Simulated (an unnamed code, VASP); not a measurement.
# Two plane-wave programs on NiO

File INCAR:

```
SYSTEM = NiO
PREC     = Accurate       ! precision mode
ENCUT    = 520            ! plane-wave cutoff, eV
EDIFF    = 1E-7           ! SCF threshold, eV
ISMEAR   = 0              ! smearing method
SIGMA    = 0.05           ! smearing width, eV
LREAL    = .False.        ! projectors in reciprocal space
LASPH    = .True.         ! aspherical terms in the spheres
NELM     = 150            ! most SCF steps
ALGO     = Normal         ! electronic algorithm
ISIF     = 2              ! what is computed and relaxed
LWAVE    = .False.        ! write WAVECAR
LCHARG   = .True.         ! write CHGCAR
LNONCOLLINEAR= .True.         ! non-collinear magnetism
MAGMOM   = 0 0 2 0 0 0    ! initial moments
LORBIT   = 11             ! projections on sites
LSORBIT  = .True.         ! spin-orbit coupling
GGA_COMPAT= .False.      
LORBMOM  = .True.       
LMAXMIX  = 4              ! l up to which the mixer works
GGA      = PE             ! functional
LVHAR    = .True.       
NBANDS   = 28             ! bands
```

Contents of KPOINTS:

```
Automatic mesh
0
Gamma
  14 14 14
  0 0 0
```

The input POSCAR:

```
NiO
1.0
    0.0000000000      2.1084927028      2.1084927028
    2.1084927028      0.0000000000      2.1084927028
    2.1084927028      2.1084927028      0.0000000000
Ni O
1 1
Direct
    0.0000000000      0.0000000000      0.0000000000
    0.5000000000      0.5000000000      0.5000000000
```

Input for the unnamed code:

```yaml
crystal:
  lattice:
    - [0.0, 2.1084927028, 2.1084927028]
    - [2.1084927028, 0.0, 2.1084927028]
    - [2.1084927028, 2.1084927028, 0.0]
  atoms:
    - { symbol: Ni, position: [0.0, 0.0, 0.0], spin: 2.0, spin_axis: [0.0, 0.0, 1.0] }
    - { symbol: O, position: [0.5, 0.5, 0.5] }
basis:
  ecutwfc: 420
  ecutrho_ratio: 4
kpoints:
  mp_grid: { grid: [14, 14, 14] }
hamiltonian:
  xc: pbe
scf:
  occupations: { method: gaussian, width: 0.05 }
  algorithm: direct_min
  n_extra_bands: 32
output:
  forces: true
  stress: true
magnetization:
  noncollinear: true
  spin_orbit: true
```

Alike in both runs: task single point; functional PBE; k mesh 14 × 14 × 14; occupations gaussian, width 0.05 eV; non-collinear spin, spin-orbit coupling.

|  | VASP | unnamed code |
| --- | --- | --- |
| version | VASP 6.6.1 | unnamed code |
| potentials or method | VASP PAW PBE potentials, release 64 (Ni, O) | plane waves, PAW |
| plane-wave cutoff (eV) | 520 | 420 |
| valence electrons in the cell | 16 | 24 |

|  | VASP | unnamed code | unnamed code less VASP |
| --- | --- | --- | --- |
| pressure (GPa) | -0.5 | 0.0 | +0.55 |
| net moment per atom (μB) | 0.88 | 0.90 | +0.020 |

The functional is the same, so the differences come from potentials, cutoffs and numerics. VASP's potentials hold 16 valence electrons a cell and the unnamed code's 24, so a difference there can come from the potentials and not from the codes. The unnamed code's warnings: stress scf threshold loose.

How long it took:

|  | unnamed code | VASP |
| --- | --- | --- |
| wall time | 19 s | not given |
| run on | 4 threads | 1 core |
| processor | AMD EPYC 9R45 (Zen 5) | Intel Xeon 6975P-C (Granite Rapids) |
| launch command | `dft run input.yaml --threads 4 --pin off --max-ram 7168MiB --backend cpu --events-out ev --progress --plain --runs-dir out` | `mpirun -np 1 vasp_ncl > vasp.out` |

Each time is that of a single run on a shared host, so it is rough. A run may also have computed things that aren't shown. The unnamed code was a development build.
